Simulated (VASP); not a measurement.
# La6N (P1) in VASP: relaxation of cell and atoms with PBE

Aim: the relaxation of cell and atoms of La6N with PBE.

Program: VASP 6.6.1. These are calculated values, not measurements. Logs are shortened: lines on timing, memory, paths and dates and some standing lists are left out, and cuts for length are marked.

## (1) The cell of the first run

The typed cell holds 7 atoms: a = 3.702 Å, b = 3.801 Å, c = 15.095 Å, α = 91.43°, β = 88.79°, γ = 91.44°.

## (2) Relaxation of cell and atoms, PBE

Contents of INCAR:

```
SYSTEM = La6N
  PREC = Accurate
  ENCUT = 600
  EDIFF = 1E-6
  ISMEAR = 0
  SIGMA = 0.2
  LREAL = .FALSE.
  LASPH = .TRUE.
  NELM = 100
  ALGO = Normal
  ISIF = 3
  LWAVE = .FALSE.
  LCHARG = .FALSE.
  GGA = PE
  IBRION = 2
  NSW = 80
  EDIFFG = -0.025
```

Contents of KPOINTS:

```
Automatic mesh
0
G
  6 6 2
  0 0 0
```

Contents of POSCAR:

```
La6N
1.0
    3.7019867868     -0.0469681170      0.0388199750
   -0.0469681170      3.8003722930     -0.0465051793
    0.1580355495     -0.1893219036     15.0926826376
La N
6 1
Direct
    0.5152226956      0.4957066090      0.8430362259
    0.4995485113      0.4943206613      0.1520582660
   -0.0070632193      0.0181087420      0.0041277805
   -0.0049287751      0.0219977994      0.6618232612
    0.0134873208     -0.0142176680      0.3369616714
    0.4957157727      0.5005703439      0.5041285194
    0.4880176941      0.4835135125     -0.0021357243
```

Potentials or basis: VASP PAW PBE potentials, release 64 (La, N).

Started as:

```
$ cat potpaw_PBE.64/La/POTCAR potpaw_PBE.64/N/POTCAR > POTCAR
$ mpirun -np 1 vasp_std > vasp.out
```

OUTCAR:

```text
SYSTEM = La6N
   PREC = Accurate
   ENCUT = 600
   EDIFF = 1E-6
   ISMEAR = 0
   LREAL = .FALSE.
   LASPH = .TRUE.
   NELM = 100
   ISIF = 3
   GGA = PE
   IBRION = 2
   NSW = 80
   EDIFFG = -0.025

 ion  position               nearest neighbor table
   1  0.515  0.496  0.843-   7 2.34   3 3.57   3 3.58   3 3.59   3 3.65
   2  0.500  0.494  0.152-   7 2.33   3 3.38   3 3.40   3 3.49   3 3.61
   3  0.993  0.018  0.004-   7 2.52   7 2.61   7 2.73   2 3.38   2 3.40   2 3.49   1 3.57   1 3.58
                             1 3.59   2 3.61   1 3.65
   4  0.995  0.022  0.662-   6 3.50   6 3.57   6 3.58   6 3.60
   5  0.013  0.986  0.337-   6 3.63   6 3.65   6 3.68
   6  0.496  0.501  0.504-   4 3.50   4 3.57   4 3.58   4 3.60   5 3.63   5 3.65   5 3.68
   7  0.488  0.484  0.998-   2 2.33   1 2.34   3 2.52   3 2.61   3 2.73

  LATTYP: Found a triclinic cell.
 ALAT       =     5.2390135949
 B/A-ratio  =     0.7067147608
 C/A-ratio  =     3.1935235712
 COS(alpha) =     0.0076111626
 COS(beta)  =     0.3187217736
 COS(gamma) =     0.6884557539

  Lattice vectors:

 A1 = (  -3.6550186698,  -3.7534041760,   0.0076852043)
 A2 = (  -3.7019867868,   0.0469681170,  -0.0388199750)
 A3 = (  -0.0640993155,  -7.4114226824, -14.9996722790)

Analysis of symmetry for initial positions (statically):
=====================================================================
 Subroutine PRICEL returns:
 Original cell was already a primitive cell.

 Routine SETGRP: Setting up the symmetry group for a
 triclinic supercell.

 Subroutine GETGRP returns: Found  1 space group operations
 (whereof  1 operations were pure point group operations)
 out of a pool of  2 trial point group operations.

The static configuration has the point symmetry C_1 .

Analysis of symmetry for dynamics (positions and initial velocities):
=====================================================================
 Subroutine PRICEL returns:
 Original cell was already a primitive cell.

 Routine SETGRP: Setting up the symmetry group for a
 triclinic supercell.

 Subroutine GETGRP returns: Found  1 space group operations
 (whereof  1 operations were pure point group operations)
 out of a pool of  2 trial point group operations.

The dynamic configuration has the point symmetry C_1 .

 Subroutine INISYM returns: Found  1 space group operations
 (whereof  1 operations are pure point group operations),
 and found     1 'primitive' translations

----------------------------------------------------------------------------------------

                                     Primitive cell

  volume of cell :     212.2494

  direct lattice vectors                    reciprocal lattice vectors
     3.701986787 -0.046968117  0.038819975     0.270196388  0.003305195 -0.002787767
    -0.046968117  3.800372293 -0.046505179     0.003305195  0.263212943  0.003267122
     0.158035550 -0.189321904 15.092682638    -0.000684789  0.000802538  0.066274511

  length of vectors
     3.702488240  3.800947027 15.094697321     0.270230983  0.263253968  0.066282907

  position of ions in fractional coordinates (direct lattice)
     0.515222696  0.495706609  0.843036226
     0.499548511  0.494320661  0.152058266
     0.992936781  0.018108742  0.004127780
     0.995071225  0.021997799  0.661823261
     0.013487321  0.985782332  0.336961671
     0.495715773  0.500570344  0.504128519
     0.488017694  0.483513512  0.997864276

  ion indices of the primitive-cell ions
   primitive index   ion index
                 1           1
                 2           2
                 3           3
                 4           4
                 5           5
                 6           6
                 7           7

----------------------------------------------------------------------------------------

 KPOINTS: Automatic mesh

Automatic generation of k-mesh.
 Grid dimensions read from file:
 generate k-points for:    6    6    2

 Generating k-lattice:

  Cartesian coordinates                     Fractional coordinates (reciprocal lattice)
     0.045032731  0.000550866 -0.000464628     0.166666667 -0.000000000  0.000000000
     0.000550866  0.043868824  0.000544520    -0.000000000  0.166666667  0.000000000
    -0.000342395  0.000401269  0.033137255     0.000000000  0.000000000  0.500000000

  Length of vectors
     0.045038497  0.043875661  0.033141454

  Shift w.r.t. Gamma in fractional coordinates (k-lattice)
     0.000000000  0.000000000  0.000000000

 Subroutine IBZKPT returns following result:
 ===========================================

 Found     40 irreducible k-points:

 Following reciprocal coordinates:
            Coordinates               Weight
  0.000000  0.000000  0.000000      1.000000
  0.166667  0.000000  0.000000      2.000000
  0.333333  0.000000  0.000000      2.000000
  0.500000  0.000000  0.000000      1.000000
  0.000000  0.166667  0.000000      2.000000
  0.166667  0.166667  0.000000      2.000000
[... 16 lines left out ...]
  0.333333  0.000000  0.500000      2.000000
  0.500000  0.000000  0.500000      1.000000
 [... further k-points ...]
   k-points           NKPTS =     40   k-points in BZ     NKDIM =     40   number of bands    NBANDS=     42
   number of dos      NEDOS =    301   number of ions     NIONS =      7
   total plane-waves  NPLWV = 113400
   dimension x,y,z NGX =    30 NGY =   30 NGZ =  126
   dimension x,y,z NGXF=    60 NGYF=   60 NGZF=  252
   ions per type =               6   1
   NGX,Y,Z   is equivalent  to a cutoff of  13.47, 13.12, 13.88 a.u.
   NGXF,Y,Z  is equivalent  to a cutoff of  26.94, 26.24, 27.75 a.u.
 SYSTEM =  La6N
   PREC   = accura    normal or accurate (medium, high low for compatibility)
   ISTART =      0    job   : 0-new  1-cont  2-samecut
   ICHARG =      2    charge: 1-file 2-atom 10-const
   ISPIN  =      1    spin polarized calculation?
   LNONCOLLINEAR =      F non collinear calculations
   LSORBIT =      F    spin-orbit coupling
   LASPH  =      T    aspherical Exc in radial PAW
   ENCUT  =  600.0 eV  44.10 Ry    6.64 a.u.   7.39  7.59 30.15*2*pi/ulx,y,z
   NELM   =    100;   NELMIN=  2; NELMDL= -5     # of ELM steps
   EDIFF  = 0.1E-05   stopping-criterion for ELM
   LREAL  =      F    real-space projection
   EDIFFG = -.3E-01   stopping-criterion for IOM
   NSW    =     80    number of steps for IOM
   IBRION =      2    ionic relax: 0-MD 1-quasi-New 2-CG
   NFREE  =      1    steps in history (QN), initial steepest desc. (CG)
   ISIF   =      3    stress and relaxation
   ISYM   =      2    0-nonsym 1-usesym 2-fastsym
   POTIM  = 0.5000    time-step for ionic-motion
   TEBEG  =    0.0;   TEEND  =   0.0 temperature during run
   PSTRESS=    0.0 pullay stress
   NELECT =      71.0000    total number of electrons
   NUPDOWN=      -1.0000    fix difference up-down
   EMIN   =  10.00;   EMAX   =-10.00  energy-range for DOS
   EFERMI =   0.00;   METHOD = LEGACY
   ISMEAR =     0;   SIGMA  =   0.20  broadening in eV -4-tet -1-fermi 0-gaus
   EFERMI_NEDOS =   21; number of points for ismear=-14 and -15
   IALGO  =     38    algorithm
   IMIX   =      4    mixing-type and parameters
     AMIX     =   0.40;   BMIX     =  1.00
     AMIX_MAG =   1.60;   BMIX_MAG =  1.00
  volume/ion in A,a.u.               =      30.32       204.62
  Fermi-wavevector in a.u.,A,eV,Ry     =   1.136437  2.147555 17.571785  1.291490
  Thomas-Fermi vector in A             =   2.273142
   LORBIT       =      0    0 simple, 1 ext, 2 COOP (PROOUT), +10 PAW based schemes
   GGA     = PE    functional components
   LHFCALC =     F    Hartree Fock is set to
   AEXX    =    0.0000 exact exchange contribution
   IVDW    =     0    specifies the selected vdW correction
   LEPSILON=     F    determine dielectric tensor
   LRPA    =     F    only Hartree local field effects (RPA)
 conjugate gradient relaxation of ions
 non-spin polarized calculation
 Gauss-broadening in eV      SIGMA  =   0.20
  energy-cutoff  :      600.00
  volume of cell :      212.25
 maximum number of plane-waves:      7132
 NGX is ok and might be reduce to    30

--------------------------------------- Ionic step        1  -------------------------------------------

 number of electron      71.0000000 magnetization

 Free energy of the ion-electron system (eV)
  ---------------------------------------------------
  ext. energy  EPLUGINS =         0.00000000
  ---------------------------------------------------
  free energy    TOTEN  =       -40.14261415 eV

  energy without entropy =      -39.97292652  energy(sigma->0) =      -40.05777033

------------------------ aborting loop because EDIFF is reached ----------------------------------------

  FORCE on cell =-STRESS in cart. coord.  units (eV):
  Direction    XX          YY          ZZ          XY          YZ          ZX
  --------------------------------------------------------------------------------------
  -------------------------------------------------------------------------------------
  Total        4.2514452      1.8852768      4.4168768      0.6437168      0.8237666     -0.6407398
  in kB       32.0922965     14.2311281     33.3410667      4.8591360      6.2182534     -4.8366637
  external PRESSURE =      26.5548304 kB  Pullay stress =       0.0000000 kB
[... 104 lines left out ...]
  FREE ENERGIE OF THE ION-ELECTRON SYSTEM (eV)
  ---------------------------------------------------
  free  energy   TOTEN  =       -40.2983928442 eV

  energy  without entropy=      -40.1133078113  energy(sigma->0) =      -40.20585033

[... ionic steps 4 to 12 ...]

--------------------------------------- Ionic step       13  -------------------------------------------

 number of electron      70.9999999 magnetization

------------------------ aborting loop because EDIFF is reached ----------------------------------------

  FORCE on cell =-STRESS in cart. coord.  units (eV):
  Direction    XX          YY          ZZ          XY          YZ          ZX
  --------------------------------------------------------------------------------------
  -------------------------------------------------------------------------------------
  Total       -0.1724186      0.0015286     -0.0789331      0.0368594      0.0508874     -0.0503192
  in kB       -1.2327880      0.0109297     -0.5643692      0.2635438      0.3638435     -0.3597805
  external PRESSURE =      -0.5954092 kB  Pullay stress =       0.0000000 kB
[... 67 lines left out ...]
  energy  without entropy=      -40.1712016273  energy(sigma->0) =      -40.26221325

--------------------------------------- Ionic step       15  -------------------------------------------

 number of electron      70.9999998 magnetization

 Free energy of the ion-electron system (eV)
  ---------------------------------------------------
  ext. energy  EPLUGINS =         0.00000000
  ---------------------------------------------------
  free energy    TOTEN  =       -40.35374939 eV

  energy without entropy =      -40.17224516  energy(sigma->0) =      -40.26299728

 E-fermi :   8.0181     XC(G=0):  -9.7160

 val. band max:        8.0150867387   @ k =  -0.1667   0.1667   0.5000
 cond. band min:       8.0538763988   @ k =   0.1667   0.1667   0.5000
 fundamental gap:      0.0387896600
 Fermi energy:         8.0181392131

 k-point     1 :       0.0000    0.0000    0.0000
  band No.  band energies     occupation
      1     -24.8489      2.00000
      2     -24.8030      2.00000
      3     -24.5655      2.00000
      4     -24.5338      2.00000
      5     -24.4506      2.00000
      6     -24.2025      2.00000
[... 1069 lines left out ...]
     41       9.2335      0.00000
     42       9.2557      0.00000

 [... further k-points ...]
[... 5 lines left out ...]
  --------------------------------------------------------------------------------------
  -------------------------------------------------------------------------------------
  Total        0.0063387      0.0507481      0.0514307      0.0317944      0.0039899     -0.0069863
  in kB        0.0454112      0.3635675      0.3684579      0.2277802      0.0285842     -0.0500508
  external PRESSURE =       0.2591455 kB  Pullay stress =       0.0000000 kB
[... 22 lines left out ...]
  FREE ENERGIE OF THE ION-ELECTRON SYSTEM (eV)
  ---------------------------------------------------
  free  energy   TOTEN  =       -40.3537493931 eV

  energy  without entropy=      -40.1722451591  energy(sigma->0) =      -40.26299728

 reached required accuracy - stopping structural energy minimisation
```

It took 57 min on 1 thread of Intel Xeon 6975P-C (Granite Rapids), shared host; peak memory 0.65 GiB.

What came out:

| Item | Value |
| --- | --- |
| Free energy | -40.3537 eV |
| Relaxed volume | 31.95 Å³/atom |
| Relaxed cell | a = 3.808 Å, b = 3.806 Å, c = 15.433 Å, α = 89.96°, β = 89.99°, γ = 90.08° |
| Space group after relaxing (to 0.1 Å) | P4/mmm (No. 123) |
| Energy gained by relaxing | 30.2 meV/atom |
| Ionic steps | 15 |
| Pressure after relaxing | 0.0 GPa |
| Largest force after relaxing | 0.023 eV/Å |
| Band gap on the k mesh | zero (an odd number of electrons rules out a gap without spin polarisation) |

Forces in eV/Å, atoms in the order of the input:
```
La   0.011 -0.009  0.009
La   0.006  0.009  0.020
La  -0.006  0.001  0.008
La   0.001 -0.016 -0.007
La  -0.005  0.013 -0.010
La  -0.005 -0.004  0.002
N   -0.002  0.005 -0.022
```

The path:
| step | energy change (eV) | largest force (eV/Å) | pressure (GPa) | volume (Å³) |
| --- | --- | --- | --- | --- |
| 1 | 0.0000 | 0.7755 | 2.66 | 212.25 |
| 2 | -0.1523 | 0.3304 | -0.78 | 228.03 |
| 3 | -0.1558 | 0.3650 | -0.36 | 225.83 |
| 4 | -0.1801 | 0.2668 | -0.20 | 224.76 |
| 5 | -0.1950 | 0.1343 | 0.12 | 223.00 |
| 6 | -0.2026 | 0.0945 | 0.01 | 223.60 |
| 7 | -0.2069 | 0.0717 | -0.18 | 224.60 |
| 8 | -0.2086 | 0.0786 | 0.14 | 222.97 |
| 9 | -0.2086 | 0.0757 | 0.08 | 223.27 |
| 10 | -0.2102 | 0.0478 | 0.02 | 223.63 |
| 11 | -0.2106 | 0.0300 | -0.02 | 223.88 |
| 12 | -0.2106 | 0.0339 | -0.04 | 223.94 |
| 13 | -0.2106 | 0.0428 | -0.06 | 224.08 |
| 14 | -0.2106 | 0.0360 | -0.04 | 223.98 |
| 15 | -0.2111 | 0.0231 | 0.03 | 223.64 |

Final structure:
```cif
data_structure
_symmetry_space_group_name_H-M 'P 1'
_symmetry_Int_Tables_number 1
_cell_length_a 3.8077
_cell_length_b 3.8056
_cell_length_c 15.4333
_cell_angle_alpha 89.959
_cell_angle_beta 89.994
_cell_angle_gamma 90.078
_cell_volume 223.64
loop_
_atom_site_label
_atom_site_type_symbol
_atom_site_fract_x
_atom_site_fract_y
_atom_site_fract_z
_atom_site_occupancy
La1 La 0.49826 0.50187 0.84405 1
La2 La 0.49903 0.49675 0.15515 1
La3 La 0.99932 0.99857 0.99949 1
La4 La 0.00021 0.00557 0.66435 1
La5 La 0.00230 0.99707 0.33659 1
La6 La 0.50179 0.50183 0.50037 1
N1 N 0.49910 0.49835 0.00000 1
```

Caveat: spin-orbit coupling is left out, which moves the levels of the heavy elements.

The gap in the log of VASP goes by the Fermi energy; the results here count the filled bands.